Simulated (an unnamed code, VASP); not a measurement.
## Two plane-wave programs on CsGe3Cl

The input INCAR:

```
SYSTEM = CsGe3Cl
PREC = Accurate ; ENCUT = 520
EDIFF = 1E-6 ; ISMEAR = 0
SIGMA = 0.1 ; LREAL = .FALSE.
LASPH = .TRUE. ; NELM = 100
ALGO = Fast ; ISIF = 2
LWAVE = .FALSE. ; LCHARG = .TRUE.
GGA = PE ; LELF = .TRUE.
LVHAR = .TRUE. ; NBANDS = 37
```

KPOINTS

```
Automatic mesh
0
G
  4 4 4
  0 0 0
```

The input POSCAR:

```
CsGe3Cl
1.0
    5.0697945000      0.0000000000      0.0000000000
    0.0000000000      5.0697945000      0.0000000000
    0.0000000000      0.0000000000      5.0697945000
Cs Ge Cl
1 3 1
Direct
    0.0000000000      0.0000000000      0.0000000000
    0.0000000000      0.5000000000      0.5000000000
    0.5000000000      0.0000000000      0.5000000000
    0.5000000000      0.5000000000      0.0000000000
    0.5000000000      0.5000000000      0.5000000000
```

Input for the unnamed code:

```yaml
crystal:
  lattice:
    - [5.0697945, 0.0, 0.0]
    - [0.0, 5.0697945, 0.0]
    - [0.0, 0.0, 5.0697945]
  atoms:
    - { symbol: Cs, position: [0.0, 0.0, 0.0] }
    - { symbol: Ge, position: [0.0, 0.5, 0.5] }
    - { symbol: Ge, position: [0.5, 0.0, 0.5] }
    - { symbol: Ge, position: [0.5, 0.5, 0.0] }
    - { symbol: Cl, position: [0.5, 0.5, 0.5] }
basis:
  ecutwfc: 420
kpoints:
  mp_grid: { grid: [4, 4, 4] }
hamiltonian:
  xc: pbe
scf:
  occupations: { method: gaussian, width: 0.1 }
  lower_state_search: "off"
output:
  forces: true
  stress: true
  eigenvalues: true
```

Change from the starting cell: species swapped into the ScRu3C type (Pm-3m, No. 221).

Alike in both runs: task single point; functional PBE; k mesh 4 × 4 × 4; occupations gaussian, width 0.1 eV; no spin polarisation.

```csv
,VASP,unnamed code
version,VASP 6.6.1,unnamed code
potentials or method,"VASP PAW PBE potentials, release 64 (Cs_sv, Ge_d, Cl)","scalar-relativistic, plane waves, PAW"
plane-wave cutoff (eV),520,420
valence electrons in the cell,58,58
```

|  | VASP | unnamed code | unnamed code less VASP |
| --- | --- | --- | --- |
| gap on the k mesh at the Fermi level (eV) | none | none | - |
| pressure (GPa) | 5.7 | 5.6 | -0.07 |

A gap of «none» marks a metal or a gap that the smearing closes.

Spin-orbit coupling is off throughout.

How long it took:

|  | unnamed code | VASP |
| --- | --- | --- |
| wall time | 1.6 s | not given |
| run on | 1 thread | 1 core |
| processor | AMD EPYC 9R14 (Zen 4) | virtual AMD Turin |
| launch command | `dft run input.yaml --threads 1 --pin off --max-ram 2560MiB --backend cpu --events-out ev --progress --plain --runs-dir out` | `mpirun -np 1 vasp_std > vasp.out` |

Each time is that of a single run on a host shared with other jobs, which can slow it. A run may also have computed things that aren't shown. The unnamed code was a development build. These times show the scale of the cost.
